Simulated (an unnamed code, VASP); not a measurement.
Two plane-wave programs on Ga3Cl2

```
Ga Cl
1.0
     4.23303    0.00000    0.00000
    -2.11651    3.66591    0.00000
     0.00000    0.00000    6.58590
Ga Cl
3 2
Direct
  0.00000 0.00000 0.00000
  0.33333 0.66667 0.64500
  0.66667 0.33333 0.35500
  0.33333 0.66667 0.24500
  0.66667 0.33333 0.75500
```

Alike in both runs: task relaxation of cell and atoms; functional PBE; k mesh 6 × 6 × 4; occupations gaussian, width 0.1 eV; no spin polarisation.

|  | VASP | unnamed code |
| --- | --- | --- |
| version | VASP 6.6.1 | unnamed code |
| potentials or method | VASP PAW PBE potentials, release 64 (Ga_d, Cl), cutoff 600 eV | scalar-relativistic, plane waves, PAW |
| valence electrons in the cell | 53 | 53 |

VASP gave:

| Quantity | Value |
| --- | --- |
| gap on the k mesh at the Fermi level, each at its own relaxed structure (eV) | none |
| relaxed volume (Å³/atom) | 25.74 |
| relaxed cell length with the largest relative difference (Å) | 4.029 |

**Question.** What did the unnamed code give for the same quantities?

**Answer.** gap on the k mesh at the Fermi level, each at its own relaxed structure (eV): none; relaxed volume (Å³/atom): 29.22; relaxed cell length with the largest relative difference (Å): 4.392.

A gap of «none» marks a metal or a gap that the smearing closes. One of these differences is far larger than is usual between the two programs; its cause wasn't traced.

Noted on VASP's run: the volume moved by over 15 %.

Cost of the runs:

|  | VASP | unnamed code |
| --- | --- | --- |
| wall time | not given | 199 s |
| run on | 1 core | 1 thread |
| processor | Intel Xeon 6975P-C (Granite Rapids) | Arm Neoverse N1 |
| launch command | `mpirun -np 1 vasp_std > vasp.out` | `dft run input.yaml --threads 1 --pin off --max-ram 2560MiB --backend cpu --events-out ev --progress --plain --runs-dir out` |

Each time is that of a single run on a shared host, so it is rough. The unnamed code's time covers its whole relaxation, of 18 steps. The unnamed code was a development build. These times show the scale of the cost.
